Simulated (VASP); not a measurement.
Set up this calculation in VASP 6.6.1, as the native input.

- Task: single point
- Functional: PBE
- Dispersion: D3(BJ)
- Potentials or basis: VASP PAW PBE potentials, release 64 (Cd, Te, H)
- Cutoff: 400 eV
- k mesh: 6 × 6 × 1
- Occupations: gaussian, width 0.05 eV
- Spin: no spin polarisation
- Dipole correction: yes
- Further INCAR settings: ALGO = Normal; EDIFF = 1e-06; NBANDS = 18; NELMDL = -8

The structure of CdTeH2 lies in POSCAR:

```
CdTeH2
1.0
    4.6795477151      0.0000000000      0.0000000000
   -2.3397738575      4.0526071995      0.0000000000
    0.0000000000      0.0000000000     18.5299487853
Cd Te H
1 1 2
Direct
    0.3333333333      0.6666666667      0.2444663414
    0.6666666667      0.3333333333      0.2158667596
   -0.1378742060      0.1378742060      0.3205593741
    0.1378742060     -0.1378742060      0.3205593741
```

The input as run:

INCAR

```
SYSTEM = CdTeH2
PREC     = Accurate       ! precision mode
ENCUT    = 400            ! plane-wave cutoff, eV
EDIFF    = 1E-6           ! SCF threshold, eV
ISMEAR   = 0              ! smearing method
SIGMA    = 0.05           ! smearing width, eV
LREAL    = .FALSE.        ! projectors in reciprocal space
LASPH    = .TRUE.         ! aspherical terms in the spheres
NELM     = 120            ! most SCF steps
ALGO     = Normal         ! electronic algorithm
ISIF     = 2              ! what is computed and relaxed
LWAVE    = .FALSE.        ! write WAVECAR
LCHARG   = .FALSE.        ! write CHGCAR
LDIPOL   = .TRUE.       
IDIPOL   = 3            
DIPOL    = 0.5 0.5 0.275
GGA      = PE             ! functional
IVDW     = 12             ! dispersion correction
NBANDS   = 18             ! bands
GGA_COMPAT= .FALSE.      
NELMDL   = -8
```

KPOINTS

```
Automatic mesh
0
G
  6 6 1
  0 0 0
```

Potentials or basis: VASP PAW PBE potentials, release 64 (Cd, Te, H).

Run with:

```bash
$ cat potpaw_PBE.64/Cd/POTCAR potpaw_PBE.64/Te/POTCAR potpaw_PBE.64/H/POTCAR > POTCAR
$ mpirun -np 1 vasp_std > vasp.out
```

It gave:

| Property | Result |
| --- | --- |
| Largest force | 0.906 eV/Å |
| Band gap on the k mesh | 0.32 eV (least direct gap 0.58 eV) |
| Dispersion energy per atom | -0.117 eV |

Caveat: spin-orbit coupling is left out, which moves the levels of the heavy elements.

Run time: 3.1 min on 1 thread of Intel(R) Xeon(R) Processor (Emerald Rapids), on a shared host, peak memory 0.38 GiB.
